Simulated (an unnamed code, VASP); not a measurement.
Two plane-wave programs on SnO2

The input POSCAR:

```
SnO2
1.0
    1.6170930752      0.9336291223      5.0166192503
   -1.6170930752      0.9336291223      5.0166192503
    0.0000000000     -1.8672582446      5.0166192503
Sn O
1 2
Direct
    0.5000000000      0.5000000000      0.5000000000
    0.2371700000      0.2371700000      0.2371700000
    0.7628300000      0.7628300000      0.7628300000
```

The input INCAR.step1:

```
ALGO = Normal
EDIFF = 1E-4
ENCUT = 520
GGA = PE
ISMEAR = 0
LASPH = T
LCHARG = F
LREAL = F
LWAVE = T
NBANDS = 20
NELM = 80
PREC = Accurate
SIGMA = 0.05
```

Contents of INCAR.step2:

```
ALGO = Normal
EDIFF = 1E-6
ENCUT = 520
ISIF = 2
ISMEAR = 0
ISTART = 1
LASPH = T
LCHARG = F
LMIXTAU = T
LREAL = F
LWAVE = F
METAGGA = R2SCAN
NBANDS = 20
NELM = 80
PREC = Accurate
SIGMA = 0.05
```

File KPOINTS:

```
k-points
0
Gamma
  12 12 12
```

Input for the unnamed code:

```yaml
crystal:
  lattice:
    - [1.6170930752, 0.9336291223, 5.0166192503]
    - [-1.6170930752, 0.9336291223, 5.0166192503]
    - [0.0, -1.8672582446, 5.0166192503]
  atoms:
    - { symbol: Sn, position: [0.5, 0.5, 0.5] }
    - { symbol: O, position: [0.23717, 0.23717, 0.23717] }
    - { symbol: O, position: [0.76283, 0.76283, 0.76283] }
basis:
  ecutwfc: 500
kpoints:
  mp_grid: { grid: [12, 12, 12] }
hamiltonian:
  xc: r2scan
scf:
  occupations: { method: gaussian, width: 0.05 }
output:
  forces: true
  stress: true
  eigenvalues: true
```

Change from the starting cell: strain +0.0450 x Voigt [0, 0, 1, 0, 0, 0], atoms carried along.

Alike in both runs: task single point; functional r2SCAN; k mesh 12 × 12 × 12; occupations gaussian, width 0.05 eV; no spin polarisation.

|  | VASP | unnamed code |
| --- | --- | --- |
| version | VASP 6.6.1 | unnamed code |
| potentials or method | VASP PAW PBE potentials, release 64 (Sn_d, O) | scalar-relativistic, plane waves, PAW |
| plane-wave cutoff (eV) | 520 | 500 |
| valence electrons in the cell | 26 | 26 |

```tsv
	VASP	unnamed code	unnamed code less VASP
gap on the k mesh at the Fermi level (eV)	2.43	2.44	+0.010
least direct gap on the mesh (eV)	2.54	2.55	+0.008
pressure (GPa)	-9.5	-10.3	-0.83
traceless stress, the component that is largest in VASP (GPa)	-0.66	-0.20	+0.461
rms of the force components (eV/Å)	0.545	0.581	+0.0360
```

VASP's potentials were made for PBE, not for r2SCAN. Atom by atom the forces differ by 0.036 eV/Å (rms over components).

How long it took:

|  | unnamed code | VASP |
| --- | --- | --- |
| wall time | 12 s | not given |
| run on | 1 thread | 1 core |
| processor | Intel Xeon at 2.7 GHz | Intel Xeon 8259CL |
| launch command | `dft run input.yaml --threads 1 --pin off --max-ram 2560MiB --backend cpu --events-out ev --progress --plain --runs-dir out` | `mpirun -np 1 vasp_std > vasp.out` |

Each time is that of a single run on a host shared with other jobs, which can slow it. A run may also have computed things that aren't shown. The unnamed code was a development build.
